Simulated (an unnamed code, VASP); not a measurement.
Two plane-wave programs on SnO

Contents of INCAR:

```
  PREC = Accurate
  ENCUT = 600
  EDIFF = 1E-6
  ISMEAR = 0
  SIGMA = 0.05
  LREAL = False
  LASPH = True
  NELM = 120
  ALGO = Normal
  ISIF = 2
  LWAVE = False
  LCHARG = False
  GGA = PS
  IVDW = 12
  NBANDS = 28
  GGA_COMPAT = False
```

File KPOINTS:

```
regular mesh
0
Gamma
  8 6 6
```

File POSCAR:

```
SnO
1.0
    3.3550050000      0.0000000000      0.0000000000
    0.0000000000      5.6741040000      0.0000000000
    0.0000000000      0.0000000000      4.2219700000
Sn O
2 2
Direct
    0.0000000000      0.2319090000      0.5131440000
    0.5000000000      0.7680910000      0.0131440000
   -0.0632285300      0.8538640031      0.7368570000
    0.5000000000      0.1087500000      0.2368570000
```

Input for the unnamed code:

```yaml
crystal:
  lattice:
    - [3.355005, 0.0, 0.0]
    - [0.0, 5.674104, 0.0]
    - [0.0, 0.0, 4.22197]
  atoms:
    - { symbol: Sn, position: [0.0, 0.231909, 0.513144] }
    - { symbol: Sn, position: [0.5, 0.768091, 0.013144] }
    - { symbol: O, position: [-0.06322853, 0.8538640031, 0.736857] }
    - { symbol: O, position: [0.5, 0.10875, 0.236857] }
basis:
  ecutwfc: 420
kpoints:
  mp_grid: { grid: [8, 6, 6] }
hamiltonian:
  xc: pbesol
  dispersion: d3bj
scf:
  occupations: { method: gaussian, width: 0.05 }
output:
  forces: true
  stress: true
  eigenvalues: true
  write_density: true
  write_potential: true
  elf: true
  volumetric_format: npy
```

Alike in both runs: task single point; functional PBEsol; dispersion D3(BJ); k mesh 8 × 6 × 6; occupations gaussian, width 0.05 eV; no spin polarisation.

|  | VASP | unnamed code |
| --- | --- | --- |
| version | VASP 6.6.1 | unnamed code |
| potentials or method | VASP PAW PBE potentials, release 64 (Sn_d, O) | scalar-relativistic, plane waves, PAW |
| plane-wave cutoff (eV) | 600 | 420 |
| valence electrons in the cell | 40 | 40 |

```csv
,VASP,unnamed code,unnamed code less VASP
gap on the k mesh at the Fermi level (eV),1.45,1.47,+0.011
least direct gap on the mesh (eV),1.69,1.70,+0.013
pressure (GPa),-2.5,-2.6,-0.10
"traceless stress, the component that is largest in VASP (GPa)",-3.83,-3.76,+0.066
rms of the force components (eV/Å),1.140,1.121,-0.0190
```

VASP's potentials were made for PBE, not for PBEsol. Atom by atom the forces differ by 0.035 eV/Å (rms over components).

How long it took:

|  | unnamed code | VASP |
| --- | --- | --- |
| wall time | 58 s | not given |
| run on | 1 thread | 1 core |
| processor | Intel Xeon at 2.5 GHz (Skylake/Cascade Lake) | virtual AMD Turin |
| launch command | `dft run input.yaml --threads 1 --pin off --max-ram 2560MiB --backend cpu --events-out ev --progress --plain --runs-dir out` | `mpirun -np 1 vasp_std > vasp.out` |

Each time is that of a single run on a host shared with other jobs, which can slow it. A time includes anything else that the run computed. The unnamed code was a development build. These times show the scale of the cost.
